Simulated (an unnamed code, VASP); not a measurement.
**SiGe3: VASP beside the unnamed code**

```
Si Ge
1.0
     2.95544    0.00000    0.00000
    -1.47772    2.55948    0.00000
     0.00000    0.00000    9.64338
Si Ge
1 3
Direct
  0.33333 0.66667 0.00000
  0.66667 0.33333 0.23657
  0.66667 0.33333 0.76343
  0.33333 0.66667 0.50000
```

Alike in both runs: functional PBE; k mesh 18 × 18 × 6; occupations gaussian, width 0.1 eV; no spin polarisation.

The unnamed code relaxed the structure, and its values are those at the end. VASP's run is a single point on that final structure, the one shown.

```csv
,VASP,unnamed code
version,VASP 6.6.1,unnamed code
potentials or method,"VASP PAW PBE potentials, release 64 (Si, Ge_d)","scalar-relativistic, plane waves, PAW"
plane-wave cutoff (eV),520,420
valence electrons in the cell,46,46
```

```tsv
	VASP	unnamed code	unnamed code less VASP
gap on the k mesh at the Fermi level (eV)	none	none	-
pressure (GPa)	0.0	0.0	-0.03
```

A gap of «none» marks a metal or a gap that the smearing closes.

Cost of the runs:

- unnamed code: 155 s of wall time on 1 thread of an Intel Xeon at 2.7 GHz, started by `dft run input.yaml --threads 1 --pin off --max-ram 2560MiB --backend cpu --events-out ev --progress --plain --runs-dir out`.

Each time is that of a single run on a shared host, so it is rough. The unnamed code's time covers its whole relaxation, of 6 steps. The unnamed code was a development build.
